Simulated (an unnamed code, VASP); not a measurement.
**Two plane-wave programs on GaW2**

The input INCAR:

```
  PREC = Accurate
  ENCUT = 600
  EDIFF = 1E-6
  ISMEAR = 0
  SIGMA = 0.1
  LREAL = F
  LASPH = T
  NELM = 80
  ALGO = Fast
  ISIF = 3
  LWAVE = F
  LCHARG = F
  GGA = PE
  IBRION = 2
  NSW = 100
  EDIFFG = -0.01
```

KPOINTS

```
regular mesh
0
Gamma
  14 14 14
```

POSCAR

```
GaW2
1.0
    0.0000000000      2.9746410951      2.9746410951
    2.9746410951      0.0000000000      2.9746410951
    2.9746410951      2.9746410951      0.0000000000
Ga W
1 2
Direct
    0.0000000000      0.0000000000      0.0000000000
    0.2500000000      0.2500000000      0.2500000000
    0.7500000000      0.7500000000      0.7500000000
```

Input for the unnamed code:

```yaml
crystal:
  lattice:
    - [0.0, 2.9746410951, 2.9746410951]
    - [2.9746410951, 0.0, 2.9746410951]
    - [2.9746410951, 2.9746410951, 0.0]
  atoms:
    - { symbol: Ga, position: [0.0, 0.0, 0.0] }
    - { symbol: W, position: [0.25, 0.25, 0.25] }
    - { symbol: W, position: [0.75, 0.75, 0.75] }
basis:
  ecutwfc: 420
kpoints:
  mp_grid: { grid: [14, 14, 14] }
hamiltonian:
  xc: pbe
scf:
  occupations: { method: gaussian, width: 0.1 }
output:
  forces: true
  stress: true
  eigenvalues: true
relax:
  adjacent_minimum: "off"
  f_tol: 0.01
  max_steps: 80
  cell: { stress_tol: 0.05 }
```

Alike in both runs: task relaxation of cell and atoms; functional PBE; k mesh 14 × 14 × 14; occupations gaussian, width 0.1 eV; no spin polarisation.

```csv
,VASP,unnamed code
version,VASP 6.6.1,unnamed code
potentials or method,"VASP PAW PBE potentials, release 64 (Ga_d, W_sv)","scalar-relativistic, plane waves, PAW"
plane-wave cutoff (eV),600,420
valence electrons in the cell,41,41
```

```tsv
	VASP	unnamed code	unnamed code less VASP
gap on the k mesh at the Fermi level, each at its own relaxed structure (eV)	none	none	-
relaxed volume (Å³/atom)	17.60	17.56	-0.037
relaxed length of the cell vector where the two differ most in proportion (Å)	4.211	4.208	-0.0030
```

A gap of «none» marks a metal or a gap that the smearing closes.

Neither program's run includes spin-orbit coupling. Noted on VASP's run: too few bands were computed for a metal, which touches its energy and stress.

Cost of the runs:

|  | unnamed code | VASP |
| --- | --- | --- |
| wall time | 40 s | not given |
| run on | 1 thread | 1 core |
| processor | Arm Neoverse V1 | Intel Xeon 6975P-C (Granite Rapids) |
| launch command | `dft run input.yaml --threads 1 --pin off --max-ram 2560MiB --backend cpu --events-out ev --progress --plain --runs-dir out` | `mpirun -np 1 vasp_std > vasp.out` |

Each run was timed once on a host shared with other jobs, which can slow it. The unnamed code's time covers its whole relaxation, of 4 steps. The unnamed code was a development build.
